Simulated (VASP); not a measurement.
Set up this calculation in VASP 6.6.1, as the native input.

| Property | Result |
| --- | --- |
| Task | single point |
| Functional | r2SCAN |
| Potentials or basis | VASP PAW PBE potentials, release 64 (Sc_sv, Al) |
| Cutoff | 550 eV |
| k mesh | 4 × 4 × 4 |
| Occupations | gaussian, width 0.1 eV |
| Spin | no spin polarisation |
| Dipole correction | no |
| Further INCAR settings | ALGO = Normal; EDIFF = 1e-06; NBANDS = 26 |

Crystal: Sc3Al.

```xyz
4
Lattice="4.4320 0.0000 0.0000 0.0000 4.4320 0.0000 0.0000 0.0000 4.4320" Properties=species:S:1:pos:R:3 pbc="T T T"
Sc    2.2160    0.0000    2.2160
Sc    0.0000    2.2160    2.2160
Sc    2.2160    2.2160    0.0000
Al    0.0000    0.0000    0.0000
```

One way to write it, as run:

POSCAR

```
Sc3Al
1.0
    4.4319878233      0.0000000000      0.0000000000
    0.0000000000      4.4319878233      0.0000000000
    0.0000000000      0.0000000000      4.4319878233
Sc Al
3 1
Direct
    0.5000000000      0.0000000000      0.5000000000
    0.0000000000      0.5000000000      0.5000000000
    0.5000000000      0.5000000000      0.0000000000
    0.0000000000      0.0000000000      0.0000000000
```

INCAR.step1

```
PREC = Accurate
ENCUT = 550
ISMEAR = 0
SIGMA = 0.1
LREAL = F
LASPH = T
NELM = 120
NBANDS = 26
GGA = PE
ALGO = Normal
EDIFF = 1E-5
LWAVE = T
LCHARG = F
GGA_COMPAT = F
```

INCAR.step2

```
PREC = Accurate
ENCUT = 550
EDIFF = 1E-6
ISMEAR = 0
SIGMA = 0.1
LREAL = F
LASPH = T
NELM = 120
ALGO = Normal
ISIF = 2
LWAVE = F
LCHARG = F
METAGGA = R2SCAN
LMIXTAU = T
NBANDS = 26
ISTART = 1
GGA_COMPAT = F
```

KPOINTS

```
regular mesh
0
Gamma
  4 4 4
```

Potentials or basis: VASP PAW PBE potentials, release 64 (Sc_sv, Al).

The run is started by

```sh
$ cat potpaw_PBE.64/Sc_sv/POTCAR potpaw_PBE.64/Al/POTCAR > POTCAR
$ cp INCAR.step1 INCAR
$ mpirun -np 1 vasp_std > vasp.out
$ cp INCAR.step2 INCAR
$ mpirun -np 1 vasp_std > vasp.out
```

It gave:

```yaml
Pressure: -0.2 GPa
Band_gap_on_the_k_mesh: zero (bands 18 and 19 overlap by 1.64 eV)
```

Caveat: the PAW data sets were made with another functional, which shifts forces and pressure a little.

Run time: 93 s on 1 thread of Intel Xeon 8481C, with other jobs on the host, peak memory 0.22 GiB.
